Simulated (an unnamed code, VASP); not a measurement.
Two plane-wave programs on PdPt2Se6

```
Pd Pt Se
1.0
     3.74901    0.00000    0.00000
    -1.87451    3.24674    0.00000
     0.00000    0.00000   18.97696
Pd Pt Se
1 2 6
Direct
  0.00000 0.00000 0.00000
  0.00000 0.00000 0.32858
  0.00000 0.00000 0.67142
  0.33333 0.66667 0.06869
  0.33333 0.66667 0.39756
  0.33333 0.66667 0.74033
  0.66667 0.33333 0.25967
  0.66667 0.33333 0.60244
  0.66667 0.33333 0.93131
```

Alike in both runs: task single point; functional PBE; k mesh 12 × 12 × 2; occupations tetrahedron; no spin polarisation.

|  | VASP | unnamed code |
| --- | --- | --- |
| version | VASP 6.6.1 | unnamed code |
| potentials or method | VASP PAW PBE potentials, release 64 (Pd, Pt, Se) | scalar-relativistic, plane waves, PAW |
| plane-wave cutoff (eV) | 500 | 420 |
| valence electrons in the cell | 66 | 150 |

The unnamed code gave:

- gap on the k mesh at the Fermi level (eV): 0.44
- pressure (GPa): 0.0

**Question.** What did VASP give for the same quantities?

**Answer.** gap on the k mesh at the Fermi level (eV): 0.43; pressure (GPa): 0.0.

The functional is the same, so the differences come from potentials, cutoffs and numerics. VASP's potentials hold 66 valence electrons a cell and the unnamed code's 150, so a difference there can come from the potentials and not from the codes. The unnamed code's warnings: band table not solved further, tetrahedron derivatives may miss energy slope.

Neither program's run includes spin-orbit coupling.

Cost of the runs:

|  | VASP | unnamed code |
| --- | --- | --- |
| wall time | not given | 19 s |
| run on | 1 core | 4 threads |
| processor | virtual AMD Turin | Arm Neoverse N1 |
| launch command | `mpirun -np 1 vasp_std > vasp.out` | `dft run input.yaml --threads 4 --pin off --max-ram 8192MiB --backend cpu --events-out ev --progress --plain --runs-dir out` |

Each run was timed once on a host shared with other jobs, which can slow it. A time includes anything else that the run computed. The unnamed code was a development build.
